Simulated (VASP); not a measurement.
Set up this calculation in VASP 6.6.1, as the native input.

```
Task                   : single point
Functional             : PBE
Potentials or basis    : VASP PAW PBE potentials, release 64 (Sr_sv, Co, N)
Cutoff                 : 520 eV
k mesh                 : 6 × 6 × 4
Occupations            : gaussian, width 0.1 eV
Spin                   : collinear spin, ferromagnetic start
Starting moments       : [0.0, 0.96, 0.5, 0.5] μB
Dipole correction      : no
Further INCAR settings : ALGO = Normal; EDIFF = 1e-07; NBANDS = 26
```

The structure of SrCoN2 lies in POSCAR:

```
SrCoN2
1.0
    3.7081377887      0.0000000000      0.0000000000
    0.0000000000      3.7081377887      0.0000000000
    0.0000000000      0.0000000000      3.9171697078
Sr Co N
1 1 2
Direct
    0.5000000000      0.5000000000      0.5000000000
    0.0000000000      0.0000000000      0.0000000000
    0.5000000000      0.0000000000      0.0000000000
    0.0000000000      0.5000000000      0.0000000000
```

These files were run (other wordings do the same):

INCAR

```
PREC = Accurate ; ENCUT = 520
EDIFF = 1E-7 ; ISMEAR = 0
SIGMA = 0.1 ; LREAL = F
LASPH = T ; NELM = 150
ALGO = Normal ; ISIF = 2
LWAVE = F ; LCHARG = T
ISPIN = 2 ; MAGMOM = 0 0.96 0.5 0.5
LORBIT = 11 ; LMAXMIX = 4
GGA = PE ; LELF = T
LVHAR = T ; NBANDS = 26
```

KPOINTS

```
Automatic mesh
0
Gamma
  6 6 4
```

Potentials or basis: VASP PAW PBE potentials, release 64 (Sr_sv, Co, N).

The run is started by

```console
$ cat potpaw_PBE.64/Sr_sv/POTCAR potpaw_PBE.64/Co/POTCAR potpaw_PBE.64/N/POTCAR > POTCAR
$ mpirun -np 1 vasp_std > vasp.out
```

It gave:

```
Pressure                                              : -0.6 GPa
Net moment                                            : 0.00 μB per cell
Valence electrons inside the program's atomic spheres : Sr 8.09; Co 8.53; N 3.61
```

Caveat: the k points lie up to 0.40 Å⁻¹ apart; the moments typed at the start vanished in this run.

It took 2.8 min on 1 thread of Intel(R) Xeon(R) 6975P-C (Granite Rapids) (shared host), peak memory 0.22 GiB.
